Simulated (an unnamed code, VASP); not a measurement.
**Two plane-wave programs on Al**

```
Al
1.0
    -1.68417    1.60737    1.60737
     1.60737   -1.68417    1.60737
     1.60737    1.60737   -1.68417
Al
1
Cartesian
  0.0000 0.0000 0.0000
```

Alike in both runs: task single point; functional PBEsol; k mesh 28 × 28 × 28; occupations gaussian, width 0.15 eV; no spin polarisation.

```csv
,VASP,unnamed code
version,VASP 6.6.1,unnamed code
potentials or method,"VASP PAW PBE potentials, release 64 (Al)","scalar-relativistic, plane waves, PAW"
plane-wave cutoff (eV),520,420
valence electrons in the cell,3,3
```

VASP gave:

| Item | Value |
| --- | --- |
| gap on the k mesh at the Fermi level (eV) | none |
| pressure (GPa) | 0.6 |
| traceless stress, the component that is largest in VASP (GPa) | 2.67 |

Q: Which values does the unnamed code return?

A: gap on the k mesh at the Fermi level (eV): none; pressure (GPa): 0.6; traceless stress, the component that is largest in VASP (GPa): 2.65.

VASP's potentials were made for PBE, not for PBEsol. A gap of «none» marks a metal or a gap that the smearing closes.

Time and hardware:

|  | VASP | unnamed code |
| --- | --- | --- |
| wall time | not given | 14 s |
| run on | 1 core | 1 thread |
| processor | Intel Xeon Platinum 8259CL (Skylake/Cascade Lake) | Arm Neoverse V1 |
| launch command | `mpirun -np 1 vasp_std > vasp.out` | `dft run input.yaml --threads 1 --pin off --max-ram 2560MiB --backend cpu --events-out ev --progress --plain --runs-dir out` |

Each time is that of a single run on a host shared with other jobs, which can slow it. A run may also have computed things that aren't shown. The unnamed code was a development build. These times show the scale of the cost.
